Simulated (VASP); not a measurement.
Write the native input for VASP 6.6.1 that does the following.

- Task: single point
- Functional: PBE
- Potentials or basis: VASP PAW PBE potentials, release 64 (Ga_d, O)
- Cutoff: 520 eV
- k mesh: 6 × 6 × 6
- Occupations: gaussian, width 0.02 eV
- Spin: no spin polarisation
- Dipole correction: no
- Further INCAR settings: ALGO = Normal; EDIFF = 1e-06; NBANDS = 55

The structure of Ga2O3 lies in POSCAR:

```
Ga2O3
1.0
    2.8308531468     -4.9804596657     -0.0200517277
    2.8308531468      4.9804596657     -0.0200517277
   -1.7994117043      0.0000000000      5.1451125650
Ga O
4 6
Direct
    0.2196801947      0.7135579432      0.9831194017
    0.7135579432      0.2196801947      0.4831194017
    0.5842910556      0.4083943645     -0.0095455864
    0.4083943645      0.5842910556      0.4904544136
    0.5338539664      0.1014478350      0.1196141378
    0.1014478350      0.5338539664      0.6196141378
    0.3502338050      0.5019699411      0.1262206978
    0.5019699411      0.3502338050      0.6262206978
    0.9555502575      0.6906206369      0.1329913493
    0.6906206369      0.9555502575      0.6329913493
```

These files were run (other wordings do the same):

INCAR

```
ALGO     = Normal         # electronic algorithm
EDIFF    = 1E-6           # SCF threshold, eV
ENCUT    = 520            # plane-wave cutoff, eV
GGA      = PE             # functional
ISIF     = 2              # what is computed and relaxed
ISMEAR   = 0              # smearing method
LASPH    = T              # aspherical terms in the spheres
LCHARG   = F              # write CHGCAR
LREAL    = F              # projectors in reciprocal space
LWAVE    = F              # write WAVECAR
NBANDS   = 55             # bands
NELM     = 60             # most SCF steps
PREC     = Accurate       # precision mode
SIGMA    = 0.02           # smearing width, eV
```

KPOINTS

```
k-points
0
Gamma
  6 6 6
```

Potentials or basis: VASP PAW PBE potentials, release 64 (Ga_d, O).

Launch:

```bash
$ cat potpaw_PBE.64/Ga_d/POTCAR potpaw_PBE.64/O/POTCAR > POTCAR
$ mpirun -np 1 vasp_std > vasp.out
```

Results of the run:

```
Pressure               : 0.4 GPa
Largest force          : 0.029 eV/Å
Band gap on the k mesh : 1.92 eV (least direct gap 1.98 eV)
```

Run time: 15 min on 1 thread of Intel Xeon 8259CL, with other jobs on the host, peak memory 0.55 GiB.
